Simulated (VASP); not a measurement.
Wanted: the native input for a VASP 6.6.1 run.

* Task: single point
* Functional: PBE
* Dispersion: D3(BJ)
* Potentials or basis: VASP PAW PBE potentials, release 64 (Si)
* Cutoff: 500 eV
* k mesh: 12 × 12 × 12
* Occupations: gaussian, width 0.02 eV
* Spin: no spin polarisation
* Dipole correction: no
* Further INCAR settings: ALGO = Normal; EDIFF = 1e-06; NBANDS = 11

The structure of Si lies in POSCAR:

```
Si
1.0
    0.0000000000      2.7107482459      2.7107482459
    2.7107482459      0.0000000000      2.7107482459
    2.7107482459      2.7107482459      0.0000000000
Si
2
Direct
    0.5000000000      0.5000000000      0.5000000000
    0.7500000000      0.7500000000      0.7500000000
```

These files were run (other wordings do the same):

INCAR

```
SYSTEM = Si
ALGO = Normal
EDIFF = 1E-6
ENCUT = 500
GGA = PE
GGA_COMPAT = .FALSE.
ISIF = 2
ISMEAR = 0
IVDW = 12
LASPH = .TRUE.
LCHARG = .TRUE.
LELF = .TRUE.
LREAL = .FALSE.
LVHAR = .TRUE.
LWAVE = .FALSE.
NBANDS = 11
NELM = 120
PREC = Accurate
SIGMA = 0.02
```

KPOINTS

```
k-points
0
G
  12 12 12
  0 0 0
```

Potentials or basis: VASP PAW PBE potentials, release 64 (Si).

The run is started by

```sh
$ cat potpaw_PBE.64/Si/POTCAR > POTCAR
$ mpirun -np 1 vasp_std > vasp.out
```

Results of the run:

```
Pressure                   : -0.1 GPa
Band gap on the k mesh     : 0.56 eV (least direct gap 2.57 eV)
Dispersion energy per atom : -0.316 eV
```

Wall time 22 s on 1 thread of Intel Xeon 8481C (shared host), peak memory 0.17 GiB.
